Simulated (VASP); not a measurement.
# SiSeS in VASP: further runs, part 2 of 2

VASP 6.6.1.

**3. Single point, LDA**

INCAR reads:

```
SYSTEM = SiSeS
ALGO = Normal
DIPOL = 0.5 0.5 0.375
EDIFF = 1E-6
ENCUT = 400
GGA_COMPAT = .False.
IDIPOL = 3
ISIF = 2
ISMEAR = -1
LASPH = .True.
LCHARG = .False.
LDIPOL = .True.
LREAL = .False.
LWAVE = .False.
NBANDS = 15
NELM = 120
NELMDL = -8
PREC = Accurate
SIGMA = 0.02
```

KPOINTS reads:

```
k-points
0
Gamma
  15 15 1
  0 0 0
```

POSCAR reads:

```
SiSeS
1.0
    3.3420022604      0.0000000000      0.0000000000
   -1.6710011302      2.8942588570      0.0000000000
    0.0000000000      0.0000000000     29.3440000000
Si S Se
1 1 1
Direct
    0.0000000000      0.0000000000      0.3765722967
    0.3333333333      0.6666666667      0.4206449186
    0.6666666667      0.3333333333      0.3273738424
```

Potentials or basis: VASP PAW LDA potentials, release 64 (Si, S, Se).

The run is started by

```sh
$ cat potpaw_LDA.64/Si/POTCAR potpaw_LDA.64/S/POTCAR potpaw_LDA.64/Se/POTCAR > POTCAR
$ mpirun -np 1 vasp_std > vasp.out
```

OUTCAR:

```text
SYSTEM = SiSeS
   EDIFF = 1E-6
   ENCUT = 400
   ISIF = 2
   ISMEAR = -1
   LASPH = .True.
   LREAL = .False.
   NELM = 120
   NELMDL = -8
   PREC = Accurate

 ion  position               nearest neighbor table
   1  0.000  0.000  0.377-   2 2.32   2 2.32   2 2.32   3 2.41   3 2.41   3 2.41
   2  0.333  0.667  0.421-   1 2.32   1 2.32   1 2.32
   3  0.667  0.333  0.327-   1 2.41   1 2.41   1 2.41

  LATTYP: Found a hexagonal cell.
 ALAT       =     3.3420022604
 C/A-ratio  =     8.7803650966

  Lattice vectors:

 A1 = (   3.3420022604,   0.0000000000,   0.0000000000)
 A2 = (  -1.6710011302,   2.8942588570,   0.0000000000)
 A3 = (   0.0000000000,   0.0000000000,  29.3440000000)

Analysis of symmetry for initial positions (statically):
=====================================================================
 Subroutine PRICEL returns:
 Original cell was already a primitive cell.

 Routine SETGRP: Setting up the symmetry group for a
 hexagonal supercell.

 Subroutine GETGRP returns: Found  6 space group operations
 (whereof  6 operations were pure point group operations)
 out of a pool of 24 trial point group operations.

The static configuration has the point symmetry C_3v.

Analysis of symmetry for dynamics (positions and initial velocities):
=====================================================================
 Subroutine PRICEL returns:
 Original cell was already a primitive cell.

 Routine SETGRP: Setting up the symmetry group for a
 hexagonal supercell.

 Subroutine GETGRP returns: Found  6 space group operations
 (whereof  6 operations were pure point group operations)
 out of a pool of 24 trial point group operations.

The dynamic configuration has the point symmetry C_3v.

 Subroutine INISYM returns: Found  6 space group operations
 (whereof  6 operations are pure point group operations),
 and found     1 'primitive' translations

----------------------------------------------------------------------------------------

                                     Primitive cell

  volume of cell :     283.8334

  direct lattice vectors                    reciprocal lattice vectors
     3.342002260  0.000000000  0.000000000     0.299221820  0.172755799  0.000000000
    -1.671001130  2.894258857  0.000000000     0.000000000  0.345511597  0.000000000
     0.000000000  0.000000000 29.344000000     0.000000000  0.000000000  0.034078517

  length of vectors
     3.342002260  3.342002260 29.344000000     0.345511597  0.345511597  0.034078517

  position of ions in fractional coordinates (direct lattice)
     0.000000000  0.000000000  0.376572297
     0.333333333  0.666666667  0.420644919
     0.666666667  0.333333333  0.327373842

  ion indices of the primitive-cell ions
   primitive index   ion index
                 1           1
                 2           2
                 3           3

----------------------------------------------------------------------------------------

 KPOINTS: k-points

Automatic generation of k-mesh.
 Grid dimensions read from file:
 generate k-points for:   15   15    1

 Generating k-lattice:

  Cartesian coordinates                     Fractional coordinates (reciprocal lattice)
     0.019948121  0.011517053  0.000000000     0.066666667 -0.000000000  0.000000000
     0.000000000  0.023034106  0.000000000     0.000000000  0.066666667  0.000000000
[... 50 lines left out ...]
   ISTART =      0    job   : 0-new  1-cont  2-samecut
   ICHARG =      2    charge: 1-file 2-atom 10-const
   ISPIN  =      1    spin polarized calculation?
   LNONCOLLINEAR =      F non collinear calculations
   LSORBIT =      F    spin-orbit coupling
   LASPH  =      T    aspherical Exc in radial PAW
   ENCUT  =  400.0 eV  29.40 Ry    5.42 a.u.   5.45  5.45 47.85*2*pi/ulx,y,z
   NELM   =    120;   NELMIN=  2; NELMDL= -8     # of ELM steps
   EDIFF  = 0.1E-05   stopping-criterion for ELM
   LREAL  =      F    real-space projection
   EDIFFG = 0.1E-04   stopping-criterion for IOM
   NSW    =      0    number of steps for IOM
   IBRION =     -1    ionic relax: 0-MD 1-quasi-New 2-CG
   NFREE  =      0    steps in history (QN), initial steepest desc. (CG)
   ISIF   =      2    stress and relaxation
   ISYM   =      2    0-nonsym 1-usesym 2-fastsym
   POTIM  = 0.5000    time-step for ionic-motion
   TEBEG  =    0.0;   TEEND  =   0.0 temperature during run
   PSTRESS=    0.0 pullay stress
   NELECT =      16.0000    total number of electrons
   NUPDOWN=      -1.0000    fix difference up-down
   EMIN   =  10.00;   EMAX   =-10.00  energy-range for DOS
   EFERMI =   0.00;   METHOD = LEGACY
   ISMEAR =    -1;   SIGMA  =   0.02  broadening in eV -4-tet -1-fermi 0-gaus
   EFERMI_NEDOS =   21; number of points for ismear=-14 and -15
   IALGO  =     38    algorithm
   IMIX   =      4    mixing-type and parameters
     AMIX     =   0.40;   BMIX     =  1.00
     AMIX_MAG =   1.60;   BMIX_MAG =  1.00
  volume/ion in A,a.u.               =      94.61       638.47
  Fermi-wavevector in a.u.,A,eV,Ry     =   0.627712  1.186203  5.360998  0.394022
  Thomas-Fermi vector in A             =   1.689406
   LORBIT       =      0    0 simple, 1 ext, 2 COOP (PROOUT), +10 PAW based schemes
   GGA     = CA    functional components
   LHFCALC =     F    Hartree Fock is set to
   AEXX    =    0.0000 exact exchange contribution
   IVDW    =     0    specifies the selected vdW correction
   LEPSILON=     F    determine dielectric tensor
   LRPA    =     F    only Hartree local field effects (RPA)
 non-spin polarized calculation
  energy-cutoff  :      400.00
  volume of cell :      283.83
 maximum number of plane-waves:      5249
 NGX is ok and might be reduce to    24
   NGX = 11   NGY = 11   NGZ = 95

 number of electron      15.9999999 magnetization

 dipolmoment           0.000000      0.000000      0.014408 electrons x Angstroem

 Free energy of the ion-electron system (eV)
  ---------------------------------------------------
  ext. energy  EPLUGINS =         0.00000000
  ---------------------------------------------------
  free energy    TOTEN  =       -16.14062259 eV

  energy without entropy =      -16.14062257  energy(sigma->0) =      -16.14062258

 E-fermi :  -3.3518     XC(G=0):  -2.4016

 val. band max:       -3.6463944157   @ k =   0.0667  -0.0000   0.0000
 cond. band min:      -3.0664683206   @ k =   0.4667   0.0000   0.0000
 fundamental gap:      0.5799260951
 Fermi energy:        -3.3517681759

 k-point     1 :       0.0000    0.0000    0.0000
  band No.  band energies     occupation
      1     -19.3438      2.00000
      2     -16.9452      2.00000
      3      -9.7917      2.00000
      4      -5.3950      2.00000
      5      -4.8998      2.00000
      6      -4.8998      2.00000
      7      -3.6811      2.00000
      8      -3.6811      2.00000
      9      -0.8242      0.00000
     10       0.3152      0.00000
     11       0.9192      0.00000
     12       0.9192      0.00000
     13       1.5785      0.00000
     14       1.9406      0.00000
[... 401 lines left out ...]
      2     -15.9495      2.00000
      3     -12.0698      2.00000
      4      -9.4684      2.00000
      5      -8.6288      2.00000
      6      -7.4247      2.00000
      7      -5.4102      2.00000
      8      -4.9492      2.00000
      9      -1.4974      0.00000
     10       1.5940      0.00000
     11       2.0558      0.00000
     12       2.3887      0.00000
     13       3.2760      0.00000
     14       5.4594      0.00000
     15       5.9169      0.00000

 [... further k-points ...]

------------------------ aborting loop because EDIFF is reached ----------------------------------------

 vacuum level on the upper side and lower side of the slab       (xc-potential included)         0.125        -0.139

  FORCE on cell =-STRESS in cart. coord.  units (eV):
  Direction    XX          YY          ZZ          XY          YZ          ZX
  --------------------------------------------------------------------------------------
  -------------------------------------------------------------------------------------
  Total        0.0579903      0.0579903      0.0339976      0.0000000     -0.0000000      0.0000000
  in kB        0.3273428      0.3273428      0.1919090      0.0000000     -0.0000000      0.0000000
  external PRESSURE =       0.2821982 kB  Pullay stress =       0.0000000 kB

 VOLUME and BASIS-vectors are now :
 -----------------------------------------------------------------------------
  energy-cutoff  :      400.00
  volume of cell :      283.83
      direct lattice vectors                 reciprocal lattice vectors
     3.342002260  0.000000000  0.000000000     0.299221820  0.172755799  0.000000000
    -1.671001130  2.894258857  0.000000000     0.000000000  0.345511597  0.000000000
     0.000000000  0.000000000 29.344000000     0.000000000  0.000000000  0.034078517

 POSITION                                       TOTAL-FORCE (eV/Angst)
 -----------------------------------------------------------------------------------
      0.00000      0.00000     11.05014        -0.000000     -0.000000      0.047872
     -0.00000      1.92951     12.34340         0.000000      0.000000     -0.005831
      1.67100      0.96475      9.60646        -0.000000     -0.000000     -0.042041
 -----------------------------------------------------------------------------------
    total drift:                                0.000000     -0.000000     -0.000418

  FREE ENERGIE OF THE ION-ELECTRON SYSTEM (eV)
  ---------------------------------------------------
  free  energy   TOTEN  =       -16.1406225866 eV

  energy  without entropy=      -16.1406225653  energy(sigma->0) =      -16.14062258

 vacuum level on the upper side and lower side of the slab         2.393         2.124
```

OSZICAR:

```text
N       E                     dE             d eps       ncg     rms          rms(c)
DAV:   1     0.111672363447E+03    0.11167E+03   -0.41870E+03   818   0.596E+02
DAV:   2    -0.299777464845E+01   -0.11467E+03   -0.10317E+03  1375   0.129E+02
DAV:   3    -0.160695394254E+02   -0.13072E+02   -0.12814E+02  1125   0.556E+01
[... 17 lines left out ...]
DAV:  21    -0.161406107706E+02   -0.10523E-04   -0.17314E-07   910   0.134E-03    0.970E-04
DAV:  22    -0.161406180559E+02   -0.72853E-05   -0.35238E-07   896   0.151E-03    0.576E-04
DAV:  23    -0.161406196510E+02   -0.15951E-05   -0.22870E-08   958   0.584E-04    0.241E-04
DAV:  24    -0.161406221176E+02   -0.24666E-05   -0.45388E-08   804   0.631E-04    0.250E-04
DAV:  25    -0.161406225866E+02   -0.46895E-06   -0.78553E-09   916   0.284E-04
   1 F= -.16140623E+02 E0= -.16140623E+02  d E =-.212710E-07
```

stdout:

```text
POSCAR found type information on POSCAR SiS Se
 POSCAR found :  3 types and       3 ions
 scaLAPACK will be used
 LDA part: xc-table for (Slater(with rela. corr.)+CA(PZ))
 , standard interpolation
 POSCAR, INCAR and KPOINTS ok, starting setup
 FFT: planning ... GRIDC
 FFT: planning ... GRID_SOFT
 FFT: planning ... GRID
 WAVECAR not read
 entering main loop
```

Run time: 2.1 min. Hardware: 1 thread of Intel Xeon 8481C, shared host; peak memory 0.3 GiB.

What came out:

```yaml
Free_energy: -16.1406 eV
Largest_force: 0.048 eV/Å
Band_gap_on_the_k_mesh: 0.58 eV (least direct gap 1.39 eV)
```

Forces on the atoms (eV/Å):
```
Si   0.000  0.000  0.048
S    0.000  0.000 -0.006
Se   0.000  0.000 -0.042
```

Caveat: semilocal functionals underestimate gaps, and a narrow one can read as zero.

**4. Single point, LDA (plane stretched by 0.92)**

INCAR reads:

```
ALGO = Normal
DIPOL = 0.5 0.5 0.501
EDIFF = 1E-6
ENCUT = 400
GGA_COMPAT = False
IDIPOL = 3
ISIF = 2
ISMEAR = -1
LASPH = True
LCHARG = False
LDIPOL = True
LREAL = False
LWAVE = False
NBANDS = 15
NELM = 120
NELMDL = -8
PREC = Accurate
SIGMA = 0.02
```

KPOINTS reads:

```
k-points
0
Gamma
  15 15 1
```

POSCAR reads:

```
SiSeS
1.0
    3.0746420795      0.0000000000      0.0000000000
   -1.5373210398      2.6627181484      0.0000000000
    0.0000000000      0.0000000000     18.7369000000
Si S Se
1 1 1
Direct
    0.0000000000      0.0000000000      0.5040138023
    0.3333333333      0.6666666667      0.5730362669
    0.6666666667      0.3333333333      0.4269637331
```

The run is started by

```sh
$ cat potpaw_LDA.64/Si/POTCAR potpaw_LDA.64/S/POTCAR potpaw_LDA.64/Se/POTCAR > POTCAR
$ mpirun -np 1 vasp_std > vasp.out
```

It took 42 s on 1 thread of Intel Xeon 8481C, shared host; peak memory 0.2 GiB.

It converged, with:

```yaml
Free_energy: -15.3852 eV
Largest_force: 1.361 eV/Å
Band_gap_on_the_k_mesh: 0.07 eV (least direct gap 1.56 eV)
```

Forces on the atoms (eV/Å):
```
Si   0.000  0.000  0.238
S    0.000  0.000  1.123
Se   0.000  0.000 -1.361
```

Levels at points of the mesh, in eV from the valence-band top:
| k point | band 6 | band 7 | band 8 | band 9 | band 10 | band 11 |
| --- | --- | --- | --- | --- | --- | --- |
| (0.00, 0.00, 0.00) | -1.61 | 0.00 | 0.00 | 3.23 | 4.19 | 4.35 |

Caveat: the cell differs from its parent crystal (plane stretched by 0.92); semilocal functionals underestimate gaps, and a narrow one can read as zero.

**5. Single point, LDA**

This run uses another cell than the first one.

INCAR reads:

```
PREC     = Accurate       # precision mode
ENCUT    = 400            # plane-wave cutoff, eV
EDIFF    = 1E-6           # SCF threshold, eV
ISMEAR   = -1             # smearing method
SIGMA    = 0.02           # smearing width, eV
LREAL    = F              # projectors in reciprocal space
LASPH    = T              # aspherical terms in the spheres
NELM     = 120            # most SCF steps
ALGO     = Normal         # electronic algorithm
ISIF     = 2              # what is computed and relaxed
LWAVE    = F              # write WAVECAR
LCHARG   = F              # write CHGCAR
LDIPOL   = T            
IDIPOL   = 3            
DIPOL    = 0.5 0.5 0.501
GGA      = CA             # functional
NBANDS   = 15             # bands
GGA_COMPAT= F            
NELMDL   = -8
```

KPOINTS reads:

```
Automatic mesh
0
Gamma
  12 12 1
```

POSCAR reads:

```
SiSeS
1.0
    3.3420022604      0.0000000000      0.0000000000
   -1.6710011302      2.8942588570      0.0000000000
    0.0000000000      0.0000000000     18.7369000000
Si S Se
1 1 1
Direct
    0.0000000000      0.0000000000      0.5040138023
    0.3333333333      0.6666666667      0.5730362669
    0.6666666667      0.3333333333      0.4269637331
```

The run is started by

```sh
$ cat potpaw_LDA.64/Si/POTCAR potpaw_LDA.64/S/POTCAR potpaw_LDA.64/Se/POTCAR > POTCAR
$ mpirun -np 1 vasp_std > vasp.out
```

Run time: 60 s. Hardware: 1 thread of Intel Xeon 8481C, shared host; peak memory 0.22 GiB.

It converged, with:

| Quantity | Value |
| --- | --- |
| Free energy | -16.1405 eV |
| Largest force | 0.047 eV/Å |
| Band gap on the k mesh | 0.54 eV (least direct gap 1.36 eV) |

Forces on the atoms (eV/Å):
```
Si   0.000  0.000  0.047
S    0.000  0.000 -0.006
Se   0.000  0.000 -0.041
```

Levels at points of the mesh, in eV from the valence-band top:
| k point | band 4 | band 5 | band 6 | band 7 | band 8 | band 9 | band 10 | band 11 | band 12 | band 13 |
| --- | --- | --- | --- | --- | --- | --- | --- | --- | --- | --- |
| (0.00, 0.00, 0.00) | -1.76 | -1.26 | -1.26 | -0.04 | -0.04 | 2.81 | 3.95 | 4.56 | 4.56 | 5.21 |
| (0.50, 0.00, 0.00) | -6.24 | -3.40 | -3.11 | -1.50 | -0.82 | 0.54 | 4.22 | 4.76 | 5.66 | 6.29 |

Caveat: semilocal functionals underestimate gaps, and a narrow one can read as zero.

**6. Overview**

| task | cell | k mesh | cutoff (eV) | gap on the mesh (eV) | largest force (eV/Å) |
| --- | --- | --- | --- | --- | --- |
| relaxation of cell and atoms | relaxed from a = 3.342, b = 3.342, c = 29.344 Å, angles 90.0, 90.0, 120.0°, 3 atoms, atomic positions A | 12 × 12 × 1 | 500 | 0.53 | 0.01 |
| single point | a = 3.342, b = 3.342, c = 29.344 Å, angles 90.0, 90.0, 120.0°, 3 atoms, atomic positions A | 15 × 15 × 1 | 400 | 0.58 | 0.05 |
| single point | a = 3.075, b = 3.075, c = 18.737 Å, angles 90.0, 90.0, 120.0°, 3 atoms, atomic positions B | 15 × 15 × 1 | 400 | 0.07 | 1.36 |
| single point | a = 3.342, b = 3.342, c = 18.737 Å, angles 90.0, 90.0, 120.0°, 3 atoms, atomic positions A | 12 × 12 × 1 | 400 | 0.54 | 0.05 |

Alike in all rows: level LDA; potentials or basis VASP PAW LDA potentials, release 64 (Si, S, Se); no spin polarisation; smearing fermi-dirac 0.02 eV.

Caveats: semilocal functionals underestimate gaps, and a narrow one can read as zero; the relaxation moved the vacuum too, so the length across it says nothing of the material (at least some runs).

Total energies depend on the potentials used, so only differences within one code and one set of settings carry meaning.
